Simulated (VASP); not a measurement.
# Hf6SiO16 (a cell with a defect) in VASP: further runs

The runs below take Hf6SiO16 (a cell with a defect) through single point, with PBE.

Program: VASP 6.6.1. These are calculated values, not measurements. Logs are shortened: lines on timing, memory, paths and dates and some standing lists are left out, and cuts for length are marked.

### 1 The cell of the first run

The cell holds a defect, 23 atoms: a = 7.192 Å, b = 7.352 Å, c = 7.330 Å, α = 58.66°, β = 60.82°, γ = 60.52°.

### 2 Single point, PBE

File INCAR:

```
SYSTEM = Hf6SiO16
  PREC = Accurate
  ENCUT = 520
  EDIFF = 1E-6
  ISMEAR = -1
  SIGMA = 0.01
  LREAL = .False.
  LASPH = .True.
  NELM = 120
  ALGO = Normal
  ISIF = 2
  LWAVE = .False.
  LCHARG = .False.
  GGA = PE
  NBANDS = 97
  NELECT = 164.0
  GGA_COMPAT = .False.
```

File KPOINTS:

```
regular mesh
0
Gamma
  1 1 1
  0 0 0
```

File POSCAR:

```
Hf6SiO16
1.0
    0.0000000000      5.0697034800      5.1017273300
    5.2943205200      0.0000000000      5.1017273300
    5.2943205200      5.0697034800      0.0000000000
Hf Si O
6 1 16
Direct
    0.2600390453      0.0005695514     -0.0124724953
    0.7880268635      1.0255463444      0.4656257465
    0.3280356643     -0.0048809966      0.4548012443
    0.7395465773      0.5465615535     -0.0295222111
    0.1783473793      0.5650186916      0.4329915308
    0.7964835587      1.0349322335      0.9845135026
    0.5762162796      0.4400138449      0.6492354701
   -0.1998897446      0.3337430370      0.2600455310
    0.5835950799      0.6860721487      0.4624544615
    0.3559917193      0.4277845865      0.6465393005
    1.0008659077      0.8461938018      0.2001814562
    0.1765549601      0.3252527287      0.4035984970
    0.5143620847      0.9673995836      0.7179232007
    0.4183272731      0.6564875191      0.1441381672
    0.7696957561      0.1914765455      0.6553779249
    0.1376317401      0.9166492224      0.3979187138
    0.5807440665      0.4279719363      0.8756620190
    0.4383104422      0.0762170561      0.0681980765
    0.8823732285      0.6691626510      0.6313326579
   -0.0122803566      0.2562730123      0.9085631506
    0.8255307527      0.7613029757     -0.0288439216
    0.1579588816      0.9274611422      0.7788684927
    0.6077946308      0.0947623206      0.2850917121
```

Potentials or basis: VASP PAW PBE potentials, release 64 (Hf_pv, Si, O).

Command:

```bash
cat potpaw_PBE.64/Hf_pv/POTCAR potpaw_PBE.64/Si/POTCAR potpaw_PBE.64/O/POTCAR > POTCAR
mpirun -np 1 vasp_gam > vasp.out
```

OUTCAR:

```text
SYSTEM = Hf6SiO16
   PREC = Accurate
   ENCUT = 520
   EDIFF = 1E-6
   ISMEAR = -1
   LREAL = .False.
   LASPH = .True.
   NELM = 120
   ISIF = 2
   GGA = PE
   NELECT = 164.0

 ion  position               nearest neighbor table
   1  0.260  0.001  0.988-  13 1.96  20 2.01  18 2.02  14 2.11  11 2.15  22 2.35  16 2.50   5 3.22
                             6 3.23   4 3.43   2 3.51   3 3.67   3 3.71   2 3.86
   2  0.788  0.026  0.466-   8 1.98  13 1.98  23 2.00  16 2.10  19 2.13  15 2.21  11 2.38   5 3.20
                             7 3.33   6 3.46   3 3.46   1 3.51   4 3.55   4 3.66   3 3.74   1 3.86
   3  0.328  0.995  0.455-  22 1.98  16 1.99  12 2.02  23 2.05   9 2.10  18 2.35  13 2.72   7 3.34
                             6 3.45   2 3.46   1 3.67   1 3.71   5 3.71   2 3.74
   4  0.740  0.547  0.970-  21 1.96   8 1.98  14 1.99  19 2.03  20 2.10  17 2.22  13 2.77   1 3.43
                             6 3.53   2 3.55   5 3.64   2 3.66   5 3.79   6 3.87
   5  0.178  0.565  0.433-  12 1.89  19 1.94  14 2.00  10 2.03  11 2.16  16 2.34   2 3.20   1 3.22
                             7 3.44   4 3.64   3 3.71   4 3.79
   6  0.796  0.035  0.985-  21 1.97  23 2.10  15 2.13  11 2.14  18 2.23  22 2.25  20 2.32  17 2.41
                             7 2.99   1 3.23   3 3.45   2 3.46   4 3.53   4 3.87   2 3.87
   7  0.576  0.440  0.649-   9 1.61  17 1.63  10 1.64  15 1.66   6 2.99   2 3.33   3 3.34   5 3.44

   8  0.800  0.334  0.260-   4 1.98   2 1.98
   9  0.584  0.686  0.462-   7 1.61   3 2.10
  10  0.356  0.428  0.647-   7 1.64   5 2.03
  11  0.001  0.846  0.200-   6 2.14   1 2.15   5 2.16   2 2.38
  12  0.177  0.325  0.404-   5 1.89   3 2.02
  13  0.514  0.967  0.718-   1 1.96   2 1.98   3 2.72   4 2.77
  14  0.418  0.656  0.144-   4 1.99   5 2.00   1 2.11
  15  0.770  0.191  0.655-   7 1.66   6 2.13   2 2.21
  16  0.138  0.917  0.398-   3 1.99   2 2.10   5 2.34   1 2.50
  17  0.581  0.428  0.876-   7 1.63   4 2.22   6 2.41
  18  0.438  0.076  0.068-   1 2.02   6 2.23   3 2.35
  19  0.882  0.669  0.631-   5 1.94   4 2.03   2 2.13
  20  0.988  0.256  0.909-   1 2.01   4 2.10   6 2.32
  21  0.826  0.761  0.971-   4 1.96   6 1.97
  22  0.158  0.927  0.779-   3 1.98   6 2.25   1 2.35
  23  0.608  0.095  0.285-   2 2.00   3 2.05   6 2.10

  LATTYP: Found a face centered orthorhombic cell.
 ALAT       =    10.1394069600
 B/A-ratio  =     1.0063167107
 C/A-ratio  =     1.0443057549

  Lattice vectors:

 A1 = (  -5.2943205200,   0.0000000000,  -5.1017273300)
 A2 = (  -5.2943205200,   5.0697034800,   0.0000000000)
 A3 = (   0.0000000000,   5.0697034800,  -5.1017273300)

Analysis of symmetry for initial positions (statically):
=====================================================================
 Subroutine PRICEL returns:
 Original cell was already a primitive cell.

 Routine SETGRP: Setting up the symmetry group for a
 face centered orthorhombic supercell.

 Subroutine GETGRP returns: Found  1 space group operations
 (whereof  1 operations were pure point group operations)
 out of a pool of  8 trial point group operations.

The static configuration has the point symmetry C_1 .

Analysis of symmetry for dynamics (positions and initial velocities):
=====================================================================
 Subroutine PRICEL returns:
 Original cell was already a primitive cell.

 Routine SETGRP: Setting up the symmetry group for a
 face centered orthorhombic supercell.

 Subroutine GETGRP returns: Found  1 space group operations
 (whereof  1 operations were pure point group operations)
 out of a pool of  8 trial point group operations.

The dynamic configuration has the point symmetry C_1 .

 Subroutine INISYM returns: Found  1 space group operations
 (whereof  1 operations are pure point group operations),
 and found     1 'primitive' translations

----------------------------------------------------------------------------------------

                                     Primitive cell

  volume of cell :     273.8672

  direct lattice vectors                    reciprocal lattice vectors
     0.000000000  5.069703480  5.101727330    -0.094440825  0.098625097  0.098006022
     5.294320520  0.000000000  5.101727330     0.094440825 -0.098625097  0.098006022
     5.294320520  5.069703480  0.000000000     0.094440825  0.098625097 -0.098006022

  length of vectors
     7.192323347  7.352377270  7.330192572     0.168080813  0.168080813  0.168080813

  position of ions in fractional coordinates (direct lattice)
     0.260039045  0.000569551  0.987527505
     0.788026864  0.025546344  0.465625747
     0.328035664  0.995119003  0.454801244
     0.739546577  0.546561553  0.970477789
     0.178347379  0.565018692  0.432991531
     0.796483559  0.034932234  0.984513503
[... 15 lines left out ...]
     0.157958882  0.927461142  0.778868493
     0.607794631  0.094762321  0.285091712

  ion indices of the primitive-cell ions
   primitive index   ion index
                 1           1
                 2           2
                 3           3
                 4           4
                 5           5
                 6           6
[... 15 lines left out ...]
                22          22
                23          23

----------------------------------------------------------------------------------------

 KPOINTS: regular mesh

Automatic generation of k-mesh.
 Grid dimensions read from file:
 generate k-points for:    1    1    1

 Generating k-lattice:

  Cartesian coordinates                     Fractional coordinates (reciprocal lattice)
    -0.094440825  0.098625097  0.098006022     1.000000000 -0.000000000  0.000000000
     0.094440825 -0.098625097  0.098006022    -0.000000000  1.000000000  0.000000000
     0.094440825  0.098625097 -0.098006022     0.000000000  0.000000000  1.000000000

  Length of vectors
     0.168080813  0.168080813  0.168080813

  Shift w.r.t. Gamma in fractional coordinates (k-lattice)
     0.000000000  0.000000000  0.000000000

 Subroutine IBZKPT returns following result:
 ===========================================

 Found      1 irreducible k-points:

 Following reciprocal coordinates:
            Coordinates               Weight
  0.000000  0.000000  0.000000      1.000000
   k-points           NKPTS =      1   k-points in BZ     NKDIM =      1   number of bands    NBANDS=     97
   number of dos      NEDOS =    301   number of ions     NIONS =     23
   total plane-waves  NPLWV = 169344
   dimension x,y,z NGX =    54 NGY =   56 NGZ =   56
   dimension x,y,z NGXF=   108 NGYF=  112 NGZF=  112
   ions per type =               6   1  16
   NGX,Y,Z   is equivalent  to a cutoff of  12.48, 12.66, 12.70 a.u.
   NGXF,Y,Z  is equivalent  to a cutoff of  24.96, 25.32, 25.40 a.u.
 SYSTEM =  Hf6SiO16
   PREC   = accura    normal or accurate (medium, high low for compatibility)
   ISTART =      0    job   : 0-new  1-cont  2-samecut
   ICHARG =      2    charge: 1-file 2-atom 10-const
   ISPIN  =      1    spin polarized calculation?
   LNONCOLLINEAR =      F non collinear calculations
   LSORBIT =      F    spin-orbit coupling
   LASPH  =      T    aspherical Exc in radial PAW
   ENCUT  =  520.0 eV  38.22 Ry    6.18 a.u.  13.37 13.67 13.63*2*pi/ulx,y,z
   NELM   =    120;   NELMIN=  2; NELMDL= -5     # of ELM steps
   EDIFF  = 0.1E-05   stopping-criterion for ELM
   LREAL  =      F    real-space projection
   EDIFFG = 0.1E-04   stopping-criterion for IOM
   NSW    =      0    number of steps for IOM
   IBRION =     -1    ionic relax: 0-MD 1-quasi-New 2-CG
   NFREE  =      0    steps in history (QN), initial steepest desc. (CG)
   ISIF   =      2    stress and relaxation
   ISYM   =      2    0-nonsym 1-usesym 2-fastsym
   POTIM  = 0.5000    time-step for ionic-motion
   TEBEG  =    0.0;   TEEND  =   0.0 temperature during run
   PSTRESS=    0.0 pullay stress
   NELECT =     164.0000    total number of electrons
   NUPDOWN=      -1.0000    fix difference up-down
   EMIN   =  10.00;   EMAX   =-10.00  energy-range for DOS
   EFERMI =   0.00;   METHOD = LEGACY
   ISMEAR =    -1;   SIGMA  =   0.01  broadening in eV -4-tet -1-fermi 0-gaus
   EFERMI_NEDOS =   21; number of points for ismear=-14 and -15
   IALGO  =     38    algorithm
   IMIX   =      4    mixing-type and parameters
     AMIX     =   0.40;   BMIX     =  1.00
     AMIX_MAG =   1.60;   BMIX_MAG =  1.00
  volume/ion in A,a.u.               =      11.91        80.35
  Fermi-wavevector in a.u.,A,eV,Ry     =   1.379885  2.607604 25.906602  1.904082
  Thomas-Fermi vector in A             =   2.504813
   LORBIT       =      0    0 simple, 1 ext, 2 COOP (PROOUT), +10 PAW based schemes
   GGA     = PE    functional components
   LHFCALC =     F    Hartree Fock is set to
   AEXX    =    0.0000 exact exchange contribution
   IVDW    =     0    specifies the selected vdW correction
   LEPSILON=     F    determine dielectric tensor
   LRPA    =     F    only Hartree local field effects (RPA)
 non-spin polarized calculation
  energy-cutoff  :      520.00
  volume of cell :      273.87
 maximum number of plane-waves:      3694
 NGX is ok and might be reduce to    54
   NGX = 27   NGY = 27   NGZ = 27

 number of electron     164.0000008 magnetization

 Free energy of the ion-electron system (eV)
  ---------------------------------------------------
  ext. energy  EPLUGINS =         0.00000000
  ---------------------------------------------------
  free energy    TOTEN  =      -199.32975188 eV

  energy without entropy =     -199.32975188  energy(sigma->0) =     -199.32975188

 E-fermi :   3.1822     XC(G=0): -10.9835

 val. band max:        2.8856849948   @ k =   0.0000   0.0000   0.0000
 cond. band min:       7.0441379322   @ k =   0.0000   0.0000   0.0000
 fundamental gap:      4.1584529374
 Fermi energy:         3.1822337639

 k-point     1 :       0.0000    0.0000    0.0000
  band No.  band energies     occupation
      1     -27.2153      2.00000
      2     -27.1853      2.00000
      3     -27.1243      2.00000
      4     -27.0664      2.00000
      5     -26.9732      2.00000
      6     -26.9416      2.00000
[... 86 lines left out ...]
     93       8.8942      0.00000
     94       8.9842      0.00000
 [bands above 94 left out]

------------------------ aborting loop because EDIFF is reached ----------------------------------------

  FORCE on cell =-STRESS in cart. coord.  units (eV):
  Direction    XX          YY          ZZ          XY          YZ          ZX
  --------------------------------------------------------------------------------------
  -------------------------------------------------------------------------------------
  Total       47.6367264     42.6960773     55.4413752     -3.0708519     -0.4525108     -5.5547039
  in kB      278.6842746    249.7805000    324.3430145    -17.9650910     -2.6472778    -32.4961166
  external PRESSURE =     284.2692630 kB  Pullay stress =       0.0000000 kB

 VOLUME and BASIS-vectors are now :
 -----------------------------------------------------------------------------
  energy-cutoff  :      520.00
  volume of cell :      273.87
      direct lattice vectors                 reciprocal lattice vectors
     0.000000000  5.069703480  5.101727330    -0.094440825  0.098625097  0.098006022
     5.294320520  0.000000000  5.101727330     0.094440825 -0.098625097  0.098006022
     5.294320520  5.069703480  0.000000000     0.094440825  0.098625097 -0.098006022

 POSITION                                       TOTAL-FORCE (eV/Angst)
 -----------------------------------------------------------------------------------
      5.23130      6.32479      1.32955        -0.030423      0.391930      0.268518
      2.60042      6.35565      4.15063        -0.111515      0.080392      0.169627
      7.67634      3.96875      6.75037         0.102865     -0.027571      0.160228
      8.03169      8.66932      6.56137         0.070069     -0.010300      0.053033
      5.28379      3.09931      3.79245         0.101304     -0.030666      0.368069
      5.39727      9.02913      4.24166        -0.176489     -0.016290      0.134428
[... 15 lines left out ...]
      9.03386      4.74944      5.53752         0.112291     -0.280666     -0.210758
      2.01107      4.52667      3.58425        -0.127491      0.076951      0.251545
 -----------------------------------------------------------------------------------
    total drift:                                0.000665     -0.000683     -0.000276

  FREE ENERGIE OF THE ION-ELECTRON SYSTEM (eV)
  ---------------------------------------------------
  free  energy   TOTEN  =      -199.3297518778 eV

  energy  without entropy=     -199.3297518778  energy(sigma->0) =     -199.32975188
```

Run time: 79 s. Hardware: 1 thread of Intel Xeon 8481C, shared host; peak memory 0.4 GiB.

Results:

```yaml
Free_energy: -199.3298 eV
Largest_force: 0.498 eV/Å
```

Forces in eV/Å, atoms in the order of the input:
```
Hf  -0.030  0.392  0.269
Hf  -0.112  0.080  0.170
Hf   0.103 -0.028  0.160
Hf   0.070 -0.010  0.053
Hf   0.101 -0.031  0.368
Hf  -0.176 -0.016  0.134
Si   0.311 -0.165  0.007
O   -0.114 -0.096  0.176
O   -0.009  0.131 -0.031
O    0.123  0.042 -0.480
O    0.255 -0.026 -0.126
O   -0.260  0.115 -0.060
O   -0.085 -0.027  0.022
O    0.041 -0.110  0.119
O   -0.199 -0.268  0.065
O    0.059  0.006 -0.139
O    0.160  0.226  0.030
O    0.004 -0.142 -0.254
O    0.063  0.121  0.012
O   -0.204  0.043 -0.231
O   -0.085 -0.034 -0.305
O    0.112 -0.281 -0.211
O   -0.127  0.077  0.252
```

Levels at points of the mesh, in eV from the Fermi level:
| k point | band 79 | band 80 | band 81 | band 82 | band 83 | band 84 | band 85 | band 86 |
| --- | --- | --- | --- | --- | --- | --- | --- | --- |
| (0.00, 0.00, 0.00) | -0.96 | -0.79 | -0.65 | -0.30 | 3.86 | 4.28 | 4.33 | 4.52 |

Caveat: the k points lie up to 1.06 Å⁻¹ apart, too coarse for converged energies, forces and pressures; the cell carries a net charge on a neutralising background, which shifts energy and pressure; the cell is charged against a uniform background, so pressure and absolute levels hang on convention; spin-orbit coupling is left out, which moves the levels of the heavy elements.

[end of part 1 of 3]
